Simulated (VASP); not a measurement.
# Hf2TaN4 (P1) in VASP: single point with PBE

Aim: the single point of Hf2TaN4 with PBE.

Program: VASP 6.6.1. These are calculated values, not measurements. Logs are shortened: lines on timing, memory, paths and dates and some standing lists are left out, and cuts for length are marked.

### 1 The cell of the first run

The typed cell holds 7 atoms: a = 4.416 Å, b = 5.380 Å, c = 4.406 Å, α = 113.96°, β = 90.11°, γ = 114.06°.

The cell was generated, and may not be a known phase.

### 2 Single point, PBE

INCAR reads:

```
ALGO = Normal
EDIFF = 1E-6
ENCUT = 600
GGA = PE
GGA_COMPAT = F
ISIF = 2
ISMEAR = 0
LASPH = T
LCHARG = T
LELF = T
LREAL = F
LVHAR = T
LWAVE = F
NBANDS = 34
NELM = 120
PREC = Accurate
SIGMA = 0.15
```

KPOINTS reads:

```
k-points
0
Gamma
  3 3 3
```

POSCAR reads:

```
Hf2TaN4
1.0
    4.3953412185     -0.4294166407     -0.0316018124
   -1.7095594871      5.0888160809     -0.3587164883
   -0.1405911293     -1.6509526907      4.0826787708
Hf Ta N
2 1 4
Direct
    0.5714234570      0.9997757242      0.5712731899
    0.3202737246      0.4978729545      0.8206702824
    0.8218529644      0.4999850115      0.3210861953
    0.8160587477      0.4897482571      0.8162371069
    0.5799809148      1.0170741109      0.0800420476
    0.3269313209      0.5113279434      0.3272416346
    0.0634788906     -0.0157830416      0.5634505231
```

Potentials or basis: VASP PAW PBE potentials, release 64 (Hf_pv, Ta_pv, N).

The run is started by

```sh
cat potpaw_PBE.64/Hf_pv/POTCAR potpaw_PBE.64/Ta_pv/POTCAR potpaw_PBE.64/N/POTCAR > POTCAR
mpirun -np 1 vasp_std > vasp.out
```

OUTCAR:

```text
EDIFF = 1E-6
   ENCUT = 600
   GGA = PE
   ISIF = 2
   ISMEAR = 0
   LASPH = T
   LREAL = F
   NELM = 120
   PREC = Accurate

 ion  position               nearest neighbor table
   1  0.571  1.000  0.571-   6 2.15   4 2.16   5 2.20   5 2.21   7 2.21   7 2.21   2 3.11   3 3.11
                             3 3.11   2 3.11   2 3.11   3 3.12   3 3.12   2 3.12
   2  0.320  0.498  0.821-   6 2.20   6 2.20   4 2.21   4 2.21   7 2.26   5 2.28   1 3.11   1 3.11
                             1 3.11   3 3.12   3 3.12   3 3.12   1 3.12   3 3.13
   3  0.822  0.500  0.321-   5 2.12   7 2.13   4 2.20   4 2.20   6 2.21   6 2.21   1 3.11   1 3.11
                             2 3.12   2 3.12   1 3.12   1 3.12   2 3.12   2 3.13
   4  0.816  0.490  0.816-   1 2.16   3 2.20   3 2.20   2 2.21   2 2.21
   5  0.580  0.017  0.080-   3 2.12   1 2.20   1 2.21   2 2.28
   6  0.327  0.511  0.327-   1 2.15   2 2.20   2 2.20   3 2.21   3 2.21
   7  0.063  0.984  0.563-   3 2.13   1 2.21   1 2.21   2 2.26

  LATTYP: Found a triclinic cell.
 ALAT       =     9.8784331507
 B/A-ratio  =     0.6321375560
 C/A-ratio  =     0.5466666997
 COS(alpha) =     0.0008401562
 COS(beta)  =     0.1838342252
 COS(gamma) =     0.9489418731

  Lattice vectors:

 A1 = (   8.9312735663,   0.7921194093,  -4.1458823956)
 A2 = (   4.5359323478,   1.2215360500,  -4.1142805832)
 A3 = (   2.5451906021,   3.0084467495,   3.6923604701)

Analysis of symmetry for initial positions (statically):
=====================================================================
 Subroutine PRICEL returns:
 Original cell was already a primitive cell.

 Routine SETGRP: Setting up the symmetry group for a
 triclinic supercell.

 Subroutine GETGRP returns: Found  1 space group operations
 (whereof  1 operations were pure point group operations)
 out of a pool of  2 trial point group operations.

The static configuration has the point symmetry C_1 .

Analysis of symmetry for dynamics (positions and initial velocities):
=====================================================================
 Subroutine PRICEL returns:
 Original cell was already a primitive cell.

 Routine SETGRP: Setting up the symmetry group for a
 triclinic supercell.

 Subroutine GETGRP returns: Found  1 space group operations
 (whereof  1 operations were pure point group operations)
 out of a pool of  2 trial point group operations.

The dynamic configuration has the point symmetry C_1 .

 Subroutine INISYM returns: Found  1 space group operations
[... 91 lines left out ...]
   LNONCOLLINEAR =      F non collinear calculations
   LSORBIT =      F    spin-orbit coupling
   LASPH  =      T    aspherical Exc in radial PAW
   ENCUT  =  600.0 eV  44.10 Ry    6.64 a.u.   8.82 10.75  8.80*2*pi/ulx,y,z
   NELM   =    120;   NELMIN=  2; NELMDL= -5     # of ELM steps
   EDIFF  = 0.1E-05   stopping-criterion for ELM
   LREAL  =      F    real-space projection
[... 7 lines left out ...]
   TEBEG  =    0.0;   TEEND  =   0.0 temperature during run
   PSTRESS=    0.0 pullay stress
   NELECT =      51.0000    total number of electrons
   NUPDOWN=      -1.0000    fix difference up-down
   EMIN   =  10.00;   EMAX   =-10.00  energy-range for DOS
   EFERMI =   0.00;   METHOD = LEGACY
   ISMEAR =     0;   SIGMA  =   0.15  broadening in eV -4-tet -1-fermi 0-gaus
   EFERMI_NEDOS =   21; number of points for ismear=-14 and -15
   IALGO  =     38    algorithm
   IMIX   =      4    mixing-type and parameters
     AMIX     =   0.40;   BMIX     =  1.00
     AMIX_MAG =   1.60;   BMIX_MAG =  1.00
  volume/ion in A,a.u.               =      12.23        82.51
  Fermi-wavevector in a.u.,A,eV,Ry     =   1.377635  2.603352 25.822188  1.897877
  Thomas-Fermi vector in A             =   2.502770
   LORBIT       =      0    0 simple, 1 ext, 2 COOP (PROOUT), +10 PAW based schemes
   GGA     = PE    functional components
   LHFCALC =     F    Hartree Fock is set to
   AEXX    =    0.0000 exact exchange contribution
   IVDW    =     0    specifies the selected vdW correction
   LEPSILON=     F    determine dielectric tensor
   LRPA    =     F    only Hartree local field effects (RPA)
 non-spin polarized calculation
 Gauss-broadening in eV      SIGMA  =   0.15
  energy-cutoff  :      600.00
  volume of cell :       85.58
 maximum number of plane-waves:      2883
   NGX = 17   NGY = 21   NGZ = 17

 number of electron      51.0000003 magnetization

 Free energy of the ion-electron system (eV)
  ---------------------------------------------------
  ext. energy  EPLUGINS =         0.00000000
  ---------------------------------------------------
  free energy    TOTEN  =       -74.33915080 eV

  energy without entropy =      -74.31280722  energy(sigma->0) =      -74.32597901

 E-fermi :   5.8925     XC(G=0): -11.9061

 val. band max:        5.7376460475   @ k =   0.0000   0.3333   0.0000
 cond. band min:       5.9230498790   @ k =   0.3333  -0.0000   0.0000
 fundamental gap:      0.1854038316
 Fermi energy:         5.8924766035

 k-point     1 :       0.0000    0.0000    0.0000
  band No.  band energies     occupation
      1     -30.0112      2.00000
      2     -30.0082      2.00000
      3     -29.7887      2.00000
      4     -25.2884      2.00000
      5     -25.2827      2.00000
      6     -25.2420      2.00000
[... 507 lines left out ...]
     33      10.9432      0.00000
     34      11.0429      0.00000

------------------------ aborting loop because EDIFF is reached ----------------------------------------

  FORCE on cell =-STRESS in cart. coord.  units (eV):
  Direction    XX          YY          ZZ          XY          YZ          ZX
  --------------------------------------------------------------------------------------
  -------------------------------------------------------------------------------------
  Total       -0.8190718     -0.2856047     -0.8597112     -0.1737588     -0.0919302      0.0583338
  in kB      -15.3334567     -5.3466708    -16.0942480     -3.2528559     -1.7209826      1.0920392
  external PRESSURE =     -12.2581251 kB  Pullay stress =       0.0000000 kB

 VOLUME and BASIS-vectors are now :
 -----------------------------------------------------------------------------
  energy-cutoff  :      600.00
  volume of cell :       85.58
      direct lattice vectors                 reciprocal lattice vectors
     4.395341218 -0.429416641 -0.031601812     0.235835925  0.082141710  0.041337692
    -1.709559487  5.088816081 -0.358716488     0.021094407  0.209622444  0.085493482
    -0.140591129 -1.650952691  4.082678771     0.003678897  0.019053876  0.252768911

 POSITION                                       TOTAL-FORCE (eV/Angst)
 -----------------------------------------------------------------------------------
      0.72211      3.89915      1.95563         0.002874      0.013034      0.004681
      0.44119      1.04117      3.16182        -0.014113      0.037938      0.019820
      2.71243      1.66132      1.10557        -0.014936     -0.022898     -0.010065
      2.63485      0.79424      3.13096         0.002446     -0.115995     -0.046350
      2.50877     -0.29431      0.30233        -0.010623     -0.139230     -0.058899
      0.51682      1.92140      1.14227         0.017473      0.082785      0.032524
     -1.48278      4.05101      1.94533         0.016877      0.144367      0.058290
 -----------------------------------------------------------------------------------
    total drift:                               -0.000106     -0.000088     -0.000258

  FREE ENERGIE OF THE ION-ELECTRON SYSTEM (eV)
  ---------------------------------------------------
  free  energy   TOTEN  =       -74.3391508038 eV

  energy  without entropy=      -74.3128072208  energy(sigma->0) =      -74.32597901
```

OSZICAR:

```text
N       E                     dE             d eps       ncg     rms          rms(c)
DAV:   1     0.367643793551E+03    0.36764E+03   -0.30071E+04   952   0.165E+03
DAV:   2    -0.619972566064E+02   -0.42964E+03   -0.41349E+03  1156   0.437E+02
DAV:   3    -0.874142288936E+02   -0.25417E+02   -0.25185E+02  1192   0.963E+01
DAV:   4    -0.878434387164E+02   -0.42921E+00   -0.42813E+00  1200   0.133E+01
DAV:   5    -0.878523965328E+02   -0.89578E-02   -0.89502E-02  1184   0.167E+00    0.856E+01
DAV:   6    -0.748905550109E+02    0.12962E+02   -0.76478E+01  1118   0.409E+01    0.625E+01
DAV:   7    -0.745867827974E+02    0.30377E+00   -0.87074E+00  1140   0.140E+01    0.434E+01
DAV:   8    -0.745406169964E+02    0.46166E-01   -0.27453E+00  1134   0.939E+00    0.152E+01
DAV:   9    -0.743424418200E+02    0.19818E+00   -0.96862E-01  1154   0.487E+00    0.164E+00
DAV:  10    -0.743402316615E+02    0.22102E-02   -0.74302E-02  1092   0.142E+00    0.231E+00
DAV:  11    -0.743392519873E+02    0.97967E-03   -0.10530E-02  1248   0.548E-01    0.148E-01
DAV:  12    -0.743391561050E+02    0.95882E-04   -0.11418E-03  1176   0.211E-01    0.164E-01
DAV:  13    -0.743391503541E+02    0.57509E-05   -0.18403E-04  1208   0.655E-02    0.343E-02
DAV:  14    -0.743391498271E+02    0.52694E-06   -0.19100E-05  1184   0.235E-02    0.230E-02
DAV:  15    -0.743391509772E+02   -0.11500E-05   -0.39066E-06   968   0.107E-02    0.119E-02
DAV:  16    -0.743391508038E+02    0.17335E-06   -0.26545E-07   556   0.360E-03
   1 F= -.74339151E+02 E0= -.74325979E+02  d E =-.263436E-01
```

Run time: 62 s. Hardware: 1 thread of Intel Xeon (Emerald Rapids), shared host; peak memory 0.26 GiB.

Results:

| Quantity | Value |
| --- | --- |
| Free energy | -74.3392 eV |
| Pressure | -1.2 GPa |
| Largest force | 0.157 eV/Å |
| Band gap on the k mesh | zero (an odd number of electrons rules out a gap without spin polarisation) |

Forces in eV/Å, atoms in the order of the input:
```
Hf   0.003  0.013  0.005
Hf  -0.014  0.038  0.020
Ta  -0.015 -0.023 -0.010
N    0.002 -0.116 -0.046
N   -0.011 -0.139 -0.059
N    0.017  0.083  0.033
N    0.017  0.144  0.058
```

Stress tensor (GPa, compression positive):
```
-1.53 -0.33  0.11
-0.33 -0.53 -0.17
 0.11 -0.17 -1.61
```

Levels at points of the mesh, in eV from the Fermi level:
```tsv
k point	band 21	band 22	band 23	band 24	band 25	band 26	band 27	band 28	band 29	band 30
(0.00, 0.00, 0.00)	-2.95	-2.77	-2.75	-1.26	-0.80	-0.79	0.91	0.95	2.18	2.40
```

Caveat: the k points lie up to 0.53 Å⁻¹ apart, too coarse for converged energies and pressures of a metal; spin-orbit coupling is left out, which moves the levels of the heavy elements; an odd number of electrons without spin polarisation forces a metal; a magnetic or distorted state may lie lower.

The gap in the log of VASP goes by the Fermi energy; the results here count the filled bands.